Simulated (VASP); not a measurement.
# SiW3 (Im-3m) in VASP: notebook

Runs on SiW3. Level: PBE. Tasks: single point.

All numbers are computed with VASP 6.6.1; they aren't measurements. Logs are shortened: lines on timing, memory, paths and dates and some standing lists are left out, and cuts for length are marked.

### 1 The cell of the first run

It takes space group Im-3m (No. 229, cubic). The conventional cell has a = 5.212 Å, b = 5.212 Å, c = 5.212 Å, α = 90.00°, β = 90.00°, γ = 90.00°. Within 3.4 Å of Si (site symmetry m-3m) lie 6 W at 2.61 Å. W (site symmetry 4/mmm) has 2 Si at 2.61 Å and 4 W at 2.61 Å within 3.4 Å.

### 2 Single point, PBE

File INCAR:

```
PREC = Accurate ; ENCUT = 500
EDIFF = 1E-6 ; ISMEAR = -1
SIGMA = 0.1 ; LREAL = False
LASPH = True ; NELM = 120
ALGO = Normal ; ISIF = 2
LWAVE = False ; LCHARG = True
GGA = PE ; LELF = True
LVHAR = True ; NBANDS = 31
GGA_COMPAT = False
```

File KPOINTS:

```
regular mesh
0
Gamma
  5 5 5
```

File POSCAR:

```
SiW3
1.0
   -2.6061750000      2.6061750000      2.6061750000
    2.6061750000     -2.6061750000      2.6061750000
    2.6061750000      2.6061750000     -2.6061750000
Si W
1 3
Direct
    0.0000000000      0.0000000000      0.0000000000
    0.5000000000      0.5000000000      0.0000000000
    0.5000000000      0.0000000000      0.5000000000
    0.0000000000      0.5000000000      0.5000000000
```

Potentials or basis: VASP PAW PBE potentials, release 64 (Si, W_sv).

Started as:

```bash
$ cat potpaw_PBE.64/Si/POTCAR potpaw_PBE.64/W_sv/POTCAR > POTCAR
$ mpirun -np 1 vasp_std > vasp.out
```

OUTCAR:

```text
PREC = Accurate
   ENCUT = 500
   EDIFF = 1E-6
   ISMEAR = -1
   LREAL = False
   LASPH = True
   NELM = 120
   ISIF = 2
   GGA = PE

 ion  position               nearest neighbor table
   1  0.000  0.000  0.000-   2 2.61   3 2.61   4 2.61   4 2.61   3 2.61   2 2.61
   2  0.500  0.500  0.000-   1 2.61   3 2.61   4 2.61   3 2.61   4 2.61   1 2.61
   3  0.500  0.000  0.500-   1 2.61   2 2.61   4 2.61   2 2.61   1 2.61   4 2.61
   4  0.000  0.500  0.500-   1 2.61   2 2.61   3 2.61   1 2.61   2 2.61   3 2.61

  LATTYP: Found a body centered cubic cell.
 ALAT       =     5.2123500000

  Lattice vectors:

 A1 = (  -2.6061750000,   2.6061750000,   2.6061750000)
 A2 = (   2.6061750000,  -2.6061750000,   2.6061750000)
 A3 = (   2.6061750000,   2.6061750000,  -2.6061750000)

Analysis of symmetry for initial positions (statically):
=====================================================================
 Subroutine PRICEL returns:
 Original cell was already a primitive cell.

 Routine SETGRP: Setting up the symmetry group for a
 body centered cubic supercell.

 Subroutine GETGRP returns: Found 48 space group operations
 (whereof 48 operations were pure point group operations)
 out of a pool of 48 trial point group operations.

The static configuration has the point symmetry O_h .

Analysis of symmetry for dynamics (positions and initial velocities):
=====================================================================
 Subroutine PRICEL returns:
 Original cell was already a primitive cell.

 Routine SETGRP: Setting up the symmetry group for a
 body centered cubic supercell.

 Subroutine GETGRP returns: Found 48 space group operations
 (whereof 48 operations were pure point group operations)
 out of a pool of 48 trial point group operations.

The dynamic configuration has the point symmetry O_h .

 Subroutine INISYM returns: Found 48 space group operations
 (whereof 48 operations are pure point group operations),
 and found     1 'primitive' translations

----------------------------------------------------------------------------------------

                                     Primitive cell

  volume of cell :      70.8061

  direct lattice vectors                    reciprocal lattice vectors
    -2.606175000  2.606175000  2.606175000     0.000000000  0.191852044  0.191852044
     2.606175000 -2.606175000  2.606175000     0.191852044  0.000000000  0.191852044
     2.606175000  2.606175000 -2.606175000     0.191852044  0.191852044  0.000000000

  length of vectors
     4.514027513  4.514027513  4.514027513     0.271319762  0.271319762  0.271319762

  position of ions in fractional coordinates (direct lattice)
     0.000000000  0.000000000  0.000000000
     0.500000000  0.500000000  0.000000000
     0.500000000  0.000000000  0.500000000
     0.000000000  0.500000000  0.500000000

  ion indices of the primitive-cell ions
   primitive index   ion index
                 1           1
                 2           2
                 3           3
                 4           4

----------------------------------------------------------------------------------------

 KPOINTS: regular mesh

Automatic generation of k-mesh.
 Grid dimensions read from file:
 generate k-points for:    5    5    5

 Generating k-lattice:

  Cartesian coordinates                     Fractional coordinates (reciprocal lattice)
     0.000000000  0.038370409  0.038370409     0.200000000  0.000000000  0.000000000
     0.038370409  0.000000000  0.038370409     0.000000000  0.200000000  0.000000000
     0.038370409  0.038370409  0.000000000     0.000000000  0.000000000  0.200000000

  Length of vectors
     0.054263952  0.054263952  0.054263952

  Shift w.r.t. Gamma in fractional coordinates (k-lattice)
     0.000000000  0.000000000  0.000000000

 Subroutine IBZKPT returns following result:
 ===========================================

 Found     10 irreducible k-points:

 Following reciprocal coordinates:
            Coordinates               Weight
  0.000000  0.000000  0.000000      1.000000
  0.200000  0.000000  0.000000     12.000000
  0.400000  0.000000  0.000000     12.000000
  0.200000  0.200000  0.000000     24.000000
  0.400000  0.200000  0.000000     24.000000
  0.200000  0.200000  0.200000      8.000000
 -0.200000  0.200000  0.200000      6.000000
 -0.400000  0.400000  0.200000     24.000000
 -0.400000 -0.400000  0.200000      8.000000
 -0.400000  0.400000  0.400000      6.000000
   k-points           NKPTS =     10   k-points in BZ     NKDIM =     10   number of bands    NBANDS=     31
   number of dos      NEDOS =    301   number of ions     NIONS =      4
   total plane-waves  NPLWV =  46656
   dimension x,y,z NGX =    36 NGY =   36 NGZ =   36
   dimension x,y,z NGXF=    72 NGYF=   72 NGZF=   72
   ions per type =               1   3
   NGX,Y,Z   is equivalent  to a cutoff of  13.26, 13.26, 13.26 a.u.
   NGXF,Y,Z  is equivalent  to a cutoff of  26.52, 26.52, 26.52 a.u.
 SYSTEM =  unknown system
   PREC   = accura    normal or accurate (medium, high low for compatibility)
   ISTART =      0    job   : 0-new  1-cont  2-samecut
   ICHARG =      2    charge: 1-file 2-atom 10-const
   ISPIN  =      1    spin polarized calculation?
   LNONCOLLINEAR =      F non collinear calculations
   LSORBIT =      F    spin-orbit coupling
   LASPH  =      T    aspherical Exc in radial PAW
   ENCUT  =  500.0 eV  36.75 Ry    6.06 a.u.   8.23  8.23  8.23*2*pi/ulx,y,z
   NELM   =    120;   NELMIN=  2; NELMDL= -5     # of ELM steps
   EDIFF  = 0.1E-05   stopping-criterion for ELM
   LREAL  =      F    real-space projection
   EDIFFG = 0.1E-04   stopping-criterion for IOM
   NSW    =      0    number of steps for IOM
   IBRION =     -1    ionic relax: 0-MD 1-quasi-New 2-CG
   NFREE  =      0    steps in history (QN), initial steepest desc. (CG)
   ISIF   =      2    stress and relaxation
   ISYM   =      2    0-nonsym 1-usesym 2-fastsym
   POTIM  = 0.5000    time-step for ionic-motion
   TEBEG  =    0.0;   TEEND  =   0.0 temperature during run
   PSTRESS=    0.0 pullay stress
   NELECT =      46.0000    total number of electrons
   NUPDOWN=      -1.0000    fix difference up-down
   EMIN   =  10.00;   EMAX   =-10.00  energy-range for DOS
   EFERMI =   0.00;   METHOD = LEGACY
   ISMEAR =    -1;   SIGMA  =   0.10  broadening in eV -4-tet -1-fermi 0-gaus
   EFERMI_NEDOS =   21; number of points for ismear=-14 and -15
   IALGO  =     38    algorithm
   IMIX   =      4    mixing-type and parameters
     AMIX     =   0.40;   BMIX     =  1.00
     AMIX_MAG =   1.60;   BMIX_MAG =  1.00
  volume/ion in A,a.u.               =      17.70       119.46
  Fermi-wavevector in a.u.,A,eV,Ry     =   1.417873  2.679391 27.352644  2.010363
  Thomas-Fermi vector in A             =   2.539057
   LORBIT       =      0    0 simple, 1 ext, 2 COOP (PROOUT), +10 PAW based schemes
   GGA     = PE    functional components
   LHFCALC =     F    Hartree Fock is set to
   AEXX    =    0.0000 exact exchange contribution
   IVDW    =     0    specifies the selected vdW correction
   LEPSILON=     F    determine dielectric tensor
   LRPA    =     F    only Hartree local field effects (RPA)
 non-spin polarized calculation
  energy-cutoff  :      500.00
  volume of cell :       70.81
 maximum number of plane-waves:      1865
 NGX is ok and might be reduce to    36

 number of electron      46.0000005 magnetization

 Free energy of the ion-electron system (eV)
  ---------------------------------------------------
  ext. energy  EPLUGINS =         0.00000000
  ---------------------------------------------------
  free energy    TOTEN  =       -38.94949092 eV

  energy without entropy =      -38.79549853  energy(sigma->0) =      -38.87249473

 E-fermi :   9.1190     XC(G=0): -12.2517

 val. band max:        9.0825187362   @ k =  -0.4000   0.4000   0.4000
 cond. band min:       9.1738319568   @ k =  -0.2000   0.2000   0.2000
 fundamental gap:      0.0913132206
 Fermi energy:         9.1190053722

 k-point     1 :       0.0000    0.0000    0.0000
  band No.  band energies     occupation
      1     -64.9533      2.00000
      2     -64.7904      2.00000
      3     -64.7904      2.00000
      4     -29.7316      2.00000
      5     -29.7316      2.00000
      6     -29.7316      2.00000
[... 23 lines left out ...]
     30      12.7883      0.00000
     31      14.4206      0.00000

 k-point     2 :       0.2000    0.0000    0.0000
  band No.  band energies     occupation
      1     -64.9395      2.00000
      2     -64.8040      2.00000
      3     -64.7906      2.00000
      4     -29.7334      2.00000
      5     -29.6170      2.00000
      6     -29.6110      2.00000
[... 23 lines left out ...]
     30      12.3435      0.00000
     31      13.0863      0.00000

 k-point     3 :       0.4000    0.0000    0.0000
  band No.  band energies     occupation
      1     -64.9074      2.00000
      2     -64.8359      2.00000
      3     -64.7911      2.00000
      4     -29.7363      2.00000
      5     -29.3174      2.00000
      6     -29.2970      2.00000
[... 23 lines left out ...]
     30      12.3154      0.00000
     31      12.3492      0.00000

 k-point     4 :       0.2000    0.2000    0.0000
  band No.  band energies     occupation
      1     -64.9154      2.00000
      2     -64.8278      2.00000
      3     -64.7912      2.00000
      4     -29.6213      2.00000
      5     -29.6159      2.00000
      6     -29.2951      2.00000
[... 23 lines left out ...]
     30      12.6047      0.00000
     31      13.5628      0.00000

 k-point     5 :       0.4000    0.2000    0.0000
  band No.  band energies     occupation
      1     -64.8880      2.00000
      2     -64.8549      2.00000
      3     -64.7915      2.00000
      4     -29.6214      2.00000
      5     -29.3322      2.00000
      6     -29.3131      2.00000
[... 23 lines left out ...]
     30      11.7142      0.00000
     31      13.3610      0.00000

 k-point     6 :       0.2000    0.2000    0.2000
  band No.  band energies     occupation
      1     -64.8781      2.00000
      2     -64.8283      2.00000
      3     -64.8283      2.00000
      4     -29.3056      2.00000
      5     -29.3056      2.00000
      6     -29.2823      2.00000
[... 23 lines left out ...]
     30      11.3286      0.00000
     31      11.3286      0.00000

 k-point     7 :      -0.2000    0.2000    0.2000
  band No.  band energies     occupation
      1     -64.9299      2.00000
      2     -64.8275      2.00000
      3     -64.7767      2.00000
      4     -29.7385      2.00000
      5     -29.7385      2.00000
      6     -29.2938      2.00000
[... 23 lines left out ...]
     30      12.4983      0.00000
     31      12.7024      0.00000

 k-point     8 :      -0.4000    0.4000    0.2000
  band No.  band energies     occupation
      1     -64.9060      2.00000
      2     -64.8603      2.00000
      3     -64.7678      2.00000
      4     -29.7466      2.00000
      5     -29.6330      2.00000
      6     -29.3529      2.00000
[... 23 lines left out ...]
     30      12.4277      0.00000
     31      13.0934      0.00000

 k-point     9 :      -0.4000   -0.4000    0.2000
  band No.  band energies     occupation
      1     -64.8875      2.00000
      2     -64.8875      2.00000
      3     -64.7590      2.00000
      4     -29.6471      2.00000
      5     -29.6386      2.00000
      6     -29.6386      2.00000
[... 23 lines left out ...]
     30      12.3065      0.00000
     31      14.4059      0.00000

 k-point    10 :      -0.4000    0.4000    0.4000
  band No.  band energies     occupation
      1     -64.9011      2.00000
      2     -64.8872      2.00000
      3     -64.7455      2.00000
      4     -29.7627      2.00000
      5     -29.7627      2.00000
      6     -29.6531      2.00000
[... 23 lines left out ...]
     30      12.5990      0.00000
     31      14.1532      0.00000

------------------------ aborting loop because EDIFF is reached ----------------------------------------

  FORCE on cell =-STRESS in cart. coord.  units (eV):
  Direction    XX          YY          ZZ          XY          YZ          ZX
  --------------------------------------------------------------------------------------
  -------------------------------------------------------------------------------------
  Total       -0.4362154     -0.4362154     -0.4362154      0.0000000     -0.0000000      0.0000000
  in kB       -9.8705387     -9.8705387     -9.8705387      0.0000000     -0.0000000      0.0000000
  external PRESSURE =      -9.8705387 kB  Pullay stress =       0.0000000 kB

 VOLUME and BASIS-vectors are now :
 -----------------------------------------------------------------------------
  energy-cutoff  :      500.00
  volume of cell :       70.81
      direct lattice vectors                 reciprocal lattice vectors
    -2.606175000  2.606175000  2.606175000     0.000000000  0.191852044  0.191852044
     2.606175000 -2.606175000  2.606175000     0.191852044  0.000000000  0.191852044
     2.606175000  2.606175000 -2.606175000     0.191852044  0.191852044  0.000000000

 POSITION                                       TOTAL-FORCE (eV/Angst)
 -----------------------------------------------------------------------------------
      0.00000      0.00000      0.00000         0.000000      0.000000      0.000000
      0.00000      0.00000      2.60617        -0.000000     -0.000000     -0.000000
      0.00000      2.60617      0.00000         0.000000     -0.000000     -0.000000
      2.60617      0.00000      0.00000        -0.000000      0.000000      0.000000
 -----------------------------------------------------------------------------------
    total drift:                                0.000000      0.000000     -0.000000

  FREE ENERGIE OF THE ION-ELECTRON SYSTEM (eV)
  ---------------------------------------------------
  free  energy   TOTEN  =       -38.9494909223 eV

  energy  without entropy=      -38.7954985314  energy(sigma->0) =      -38.87249473
```

Wall time 33 s (1 thread of Intel Xeon Platinum 8259CL at 2.50GHz (Skylake/Cascade Lake), shared host); peak memory 0.2 GiB.

Results:

```yaml
Free_energy: -38.9495 eV
Pressure: -1.0 GPa
Band_gap_on_the_k_mesh: zero (bands 23 and 24 overlap by 1.13 eV)
```

Caveat: spin-orbit coupling is left out, which moves the levels of the heavy elements.

### 3 Single point, PBE

File INCAR:

```
SYSTEM = SiW3
PREC = Accurate
ENCUT = 500
EDIFF = 1E-6
ISMEAR = -1
SIGMA = 0.1
LREAL = .FALSE.
LASPH = .TRUE.
NELM = 120
ALGO = Normal
ISIF = 2
LWAVE = .FALSE.
LCHARG = .FALSE.
GGA = PE
NBANDS = 31
GGA_COMPAT = .FALSE.
```

File KPOINTS:

```
regular mesh
0
G
  6 6 6
  0 0 0
```

POSCAR is that of step 2.

Potentials or basis: VASP PAW PBE potentials, release 64 (Si, W_sv).

Started as:

```bash
$ cat potpaw_PBE.64/Si/POTCAR potpaw_PBE.64/W_sv/POTCAR > POTCAR
$ mpirun -np 1 vasp_std > vasp.out
```

OUTCAR:

```text
SYSTEM = SiW3
   PREC = Accurate
   ENCUT = 500
   EDIFF = 1E-6
   ISMEAR = -1
   LREAL = .FALSE.
   LASPH = .TRUE.
   NELM = 120
   ISIF = 2
   GGA = PE

 ion  position               nearest neighbor table
   1  0.000  0.000  0.000-   2 2.61   3 2.61   4 2.61   4 2.61   3 2.61   2 2.61
   2  0.500  0.500  0.000-   1 2.61   3 2.61   4 2.61   3 2.61   4 2.61   1 2.61
   3  0.500  0.000  0.500-   1 2.61   2 2.61   4 2.61   2 2.61   1 2.61   4 2.61
   4  0.000  0.500  0.500-   1 2.61   2 2.61   3 2.61   1 2.61   2 2.61   3 2.61

  LATTYP: Found a body centered cubic cell.
 ALAT       =     5.2123500000

  Lattice vectors:

 A1 = (  -2.6061750000,   2.6061750000,   2.6061750000)
 A2 = (   2.6061750000,  -2.6061750000,   2.6061750000)
 A3 = (   2.6061750000,   2.6061750000,  -2.6061750000)

Analysis of symmetry for initial positions (statically):
=====================================================================
 Subroutine PRICEL returns:
 Original cell was already a primitive cell.

 Routine SETGRP: Setting up the symmetry group for a
 body centered cubic supercell.

[... 160 lines left out ...]

 E-fermi :   9.0265     XC(G=0): -12.2511

 val. band max:        8.9723825301   @ k =   0.5000   0.5000   0.1667
 cond. band min:       9.0430527295   @ k =  -0.3333   0.3333   0.3333
 fundamental gap:      0.0706701994
 Fermi energy:         9.0265143998

 k-point     1 :       0.0000    0.0000    0.0000
  band No.  band energies     occupation
      1     -64.9326      2.00000
      2     -64.7703      2.00000
      3     -64.7703      2.00000
      4     -29.6783      2.00000
      5     -29.6783      2.00000
      6     -29.6783      2.00000
[... 533 lines left out ...]
     30      12.6232      0.00000
     31      14.9205      0.00000

------------------------ aborting loop because EDIFF is reached ----------------------------------------

  FORCE on cell =-STRESS in cart. coord.  units (eV):
  Direction    XX          YY          ZZ          XY          YZ          ZX
  --------------------------------------------------------------------------------------
  -------------------------------------------------------------------------------------
  Total        0.3385607      0.3385607      0.3385607     -0.0000000     -0.0000000      0.0000000
  in kB        7.6608398      7.6608398      7.6608398     -0.0000000     -0.0000000      0.0000000
  external PRESSURE =       7.6608398 kB  Pullay stress =       0.0000000 kB

 VOLUME and BASIS-vectors are now :
 -----------------------------------------------------------------------------
  energy-cutoff  :      500.00
  volume of cell :       70.81
      direct lattice vectors                 reciprocal lattice vectors
    -2.606175000  2.606175000  2.606175000     0.000000000  0.191852044  0.191852044
     2.606175000 -2.606175000  2.606175000     0.191852044  0.000000000  0.191852044
     2.606175000  2.606175000 -2.606175000     0.191852044  0.191852044  0.000000000

 POSITION                                       TOTAL-FORCE (eV/Angst)
 -----------------------------------------------------------------------------------
      0.00000      0.00000      0.00000         0.000000      0.000000     -0.000000
      0.00000      0.00000      2.60617         0.000000      0.000000      0.000000
      0.00000      2.60617      0.00000        -0.000000     -0.000000     -0.000000
      2.60617      0.00000      0.00000         0.000000     -0.000000     -0.000000
 -----------------------------------------------------------------------------------
    total drift:                                0.000000      0.000000     -0.000000

  FREE ENERGIE OF THE ION-ELECTRON SYSTEM (eV)
  ---------------------------------------------------
  free  energy   TOTEN  =       -38.9693759868 eV

  energy  without entropy=      -38.8081263200  energy(sigma->0) =      -38.88875115
```

stdout:

```text
POSCAR found type information on POSCAR SiW
 POSCAR found :  2 types and       4 ions
 scaLAPACK will be used
 LDA part: xc-table for (Slater+PW92), standard interpolation
 POSCAR, INCAR and KPOINTS ok, starting setup
 FFT: planning ... GRIDC
 FFT: planning ... GRID_SOFT
 FFT: planning ... GRID
 WAVECAR not read
 entering main loop
```

Wall time 53 s (1 thread of Intel Xeon Platinum 8259CL at 2.50GHz (Skylake/Cascade Lake), shared host); peak memory 0.21 GiB.

What came out:

```
Free energy            : -38.9694 eV
Pressure               : 0.8 GPa
Band gap on the k mesh : zero (bands 23 and 24 overlap by 1.50 eV)
```

Levels at points of the mesh, in eV from the Fermi level:
```tsv
k point	band 20	band 21	band 22	band 23	band 24	band 25
(0.00, 0.00, 0.00)	-0.34	-0.34	-0.34	0.44	0.44	1.97
(0.50, 0.00, 0.00)	-1.65	-1.00	-0.42	-0.34	-0.31	-0.15
(0.50, 0.50, 0.50)	-2.72	-2.72	-2.72	0.03	0.03	1.18
```

Caveat: spin-orbit coupling is left out, which moves the levels of the heavy elements.

The gap in the log of VASP goes by the Fermi energy; the results here count the filled bands.